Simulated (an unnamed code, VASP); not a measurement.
GaAs in VASP and in the unnamed code

```
Ga As
1.0
     0.00000    2.82248    2.82248
     2.82248    0.00000    2.82248
     2.82248    2.82248    0.00000
Ga As
1 1
Cartesian
  0.0000 0.0000 0.0000
  1.4112 1.4112 1.4112
```

Alike in both runs: functional r2SCAN; dispersion rVV10; k mesh 8 × 8 × 8; occupations gaussian, width 0.02 eV; no spin polarisation.

The unnamed code relaxed the structure, and its values are those at the end. VASP's run is a single point on that final structure, the one shown.

|  | VASP | unnamed code |
| --- | --- | --- |
| version | VASP 6.6.1 | unnamed code |
| potentials or method | VASP PAW PBE potentials, release 64 (Ga_d, As) | scalar-relativistic, plane waves, PAW |
| plane-wave cutoff (eV) | 550 | 500 |
| valence electrons in the cell | 18 | 28 |

The unnamed code gave:

- gap on the k mesh at the Fermi level (eV): 1.04
- least direct gap on the mesh (eV): 1.04
- pressure (GPa): 0.0

Q: Which values does VASP return?

A: gap on the k mesh at the Fermi level (eV): 1.02; least direct gap on the mesh (eV): 1.02; pressure (GPa): 0.2.

VASP's potentials were made for PBE, not for r2SCAN. VASP's potentials hold 18 valence electrons a cell and the unnamed code's 28, so a difference there can come from the potentials and not from the codes.

Run times:

|  | VASP | unnamed code |
| --- | --- | --- |
| wall time | not given | 14 s |
| run on | 1 core | 2 threads |
| processor | Intel Xeon 8259CL | AMD EPYC 7R13 (Zen 3) |
| launch command | `mpirun -np 1 vasp_std > vasp.out` | `dft run input.yaml --threads 2 --pin off --max-ram 32768MiB --backend cpu --events-out ev --progress --plain --runs-dir out` |

Each run was timed once on a host shared with other jobs, which can slow it. The unnamed code's time covers its whole relaxation, of 4 steps. The unnamed code was a development build.
